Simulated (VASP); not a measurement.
Set up this calculation in VASP 6.6.1, as the native input.

* Task: single point
* Functional: PBE
* Dispersion: D3(BJ)
* Potentials or basis: VASP PAW PBE potentials, release 64 (Mg, O)
* Cutoff: 520 eV
* k mesh: 9 × 9 × 1
* Occupations: gaussian, width 0.02 eV
* Spin: no spin polarisation
* Dipole correction: yes
* Further INCAR settings: ALGO = Normal; EDIFF = 1e-06; NBANDS = 11; NELMDL = -8

The structure of MgO lies in POSCAR:

```
MgO
1.0
    3.2990000000      0.0000000000      0.0000000000
   -1.6495000000      2.8570178071      0.0000000000
    0.0000000000      0.0000000000     28.0000000000
Mg O
1 1
Direct
    0.3333333333      0.6666666667      0.5101964286
    0.6666666667      0.3333333333      0.4898035714
```

These files were run (other wordings do the same):

INCAR

```
  ALGO = Normal
  DIPOL = 0.5 0.5 0.500
  EDIFF = 1E-6
  ENCUT = 520
  GGA = PE
  GGA_COMPAT = False
  IDIPOL = 3
  ISIF = 2
  ISMEAR = 0
  IVDW = 12
  LASPH = True
  LCHARG = False
  LDIPOL = True
  LREAL = False
  LWAVE = False
  NBANDS = 11
  NELM = 120
  NELMDL = -8
  PREC = Accurate
  SIGMA = 0.02
```

KPOINTS

```
k-points
0
Gamma
  9 9 1
```

Potentials or basis: VASP PAW PBE potentials, release 64 (Mg, O).

Command:

```sh
$ cat potpaw_PBE.64/Mg/POTCAR potpaw_PBE.64/O/POTCAR > POTCAR
$ mpirun -np 1 vasp_std > vasp.out
```

Results of the run:

* Largest force: 2.758 eV/Å
* Band gap on the k mesh: 1.67 eV
* Dispersion energy per atom: -0.079 eV

Wall time 2.7 min on 1 thread of Intel Xeon 8259CL (shared host), peak memory 0.43 GiB.
